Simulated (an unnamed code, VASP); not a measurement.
One calculation of TePtS, two programs

Contents of POSCAR:

```
TePtS
1.0
    3.7733890994      0.0000000000      0.0000000000
   -1.8866945497      3.2678508184      0.0000000000
    0.0000000000      0.0000000000     30.1057745008
Pt S Te
1 1 1
Direct
    0.0000000000      0.0000000000      0.3015163132
    0.3333333333      0.6666666667      0.3415035553
    0.6666666667      0.3333333333      0.2538180455
```

Contents of INCAR.step1:

```
  PREC = Accurate
  ENCUT = 520
  ISMEAR = 0
  SIGMA = 0.01
  LREAL = False
  LASPH = True
  NELM = 80
  LDIPOL = True
  IDIPOL = 3
  DIPOL = 0.5 0.5 0.299
  NBANDS = 18
  GGA = PE
  ALGO = Normal
  EDIFF = 1E-4
  LWAVE = True
  LCHARG = False
```

File INCAR.step2:

```
  PREC = Accurate
  ENCUT = 520
  EDIFF = 1E-7
  ISMEAR = 0
  SIGMA = 0.01
  LREAL = False
  LASPH = True
  NELM = 80
  ALGO = Normal
  ISIF = 2
  LWAVE = False
  LCHARG = False
  LDIPOL = True
  IDIPOL = 3
  DIPOL = 0.5 0.5 0.299
  METAGGA = R2SCAN
  LMIXTAU = True
  NBANDS = 18
  ISTART = 1
```

Contents of KPOINTS:

```
regular mesh
0
Gamma
  12 12 1
```

Input for the unnamed code:

```yaml
crystal:
  lattice:
    - [3.7733890994, 0.0, 0.0]
    - [-1.8866945497, 3.2678508184, 0.0]
    - [0.0, 0.0, 30.1057745008]
  atoms:
    - { symbol: Pt, position: [0.0, 0.0, 0.3015163132] }
    - { symbol: S, position: [0.3333333333, 0.6666666667, 0.3415035553] }
    - { symbol: Te, position: [0.6666666667, 0.3333333333, 0.2538180455] }
  periodic: [true, true, false]
kpoints:
  mp_grid: { grid: [12, 12, 1] }
  band_path:
    path:
      - [0.0, 0.0, 0.0]
      - [0.5, 0.0, 0.0]
      - [0.3333333333, 0.3333333333, 0.0]
      - [0.2, 0.0, 0.0]
      - [-0.125, 0.25, 0.0]
    npoints: 1
hamiltonian:
  xc: r2scan
scf:
  occupations: { method: fixed }
  n_extra_bands: 4
output:
  forces: true
  stress: true
  eigenvalues: true
  write_density: true
  write_potential: true
  elf: true
  volumetric_format: npy
```

Alike in both runs: task single point; functional r2SCAN; k mesh 12 × 12 × 1; no spin polarisation.

|  | VASP | unnamed code |
| --- | --- | --- |
| version | VASP 6.6.1 | unnamed code |
| potentials or method | VASP PAW PBE potentials, release 64 (Pt, S, Te) | plane waves, PAW |
| plane-wave cutoff (eV) | 520 | 500 |
| occupations | gaussian, width 0.01 eV | fixed |
| valence electrons in the cell | 22 | 40 |

|  | VASP | unnamed code | unnamed code less VASP |
| --- | --- | --- | --- |
| gap on the k mesh at the Fermi level (eV) | 1.10 | 1.09 | -0.005 |
| rms of the force components (eV/Å) | 0.009 | 0.002 | -0.0070 |

VASP's potentials were made for PBE, not for r2SCAN. Atom by atom the forces differ by 0.008 eV/Å (rms over components). VASP's potentials hold 22 valence electrons a cell and the unnamed code's 40, so a difference there can come from the potentials and not from the codes. The unnamed code's warnings: xc potential rough in thin density.

Spin-orbit coupling is off throughout.

Run times:

|  | unnamed code | VASP |
| --- | --- | --- |
| wall time | 15 s | not given |
| run on | 4 threads | 1 core |
| processor | Arm Neoverse V2 | Intel Xeon 8259CL |
| launch command | `dft run input.yaml --threads 4 --pin off --max-ram 5529MiB --backend cpu --events-out ev --progress --plain --runs-dir out` | `mpirun -np 1 vasp_std > vasp.out` |

Each run was timed once on a host shared with other jobs, which can slow it. A run may also have computed things that aren't shown. The unnamed code was a development build.
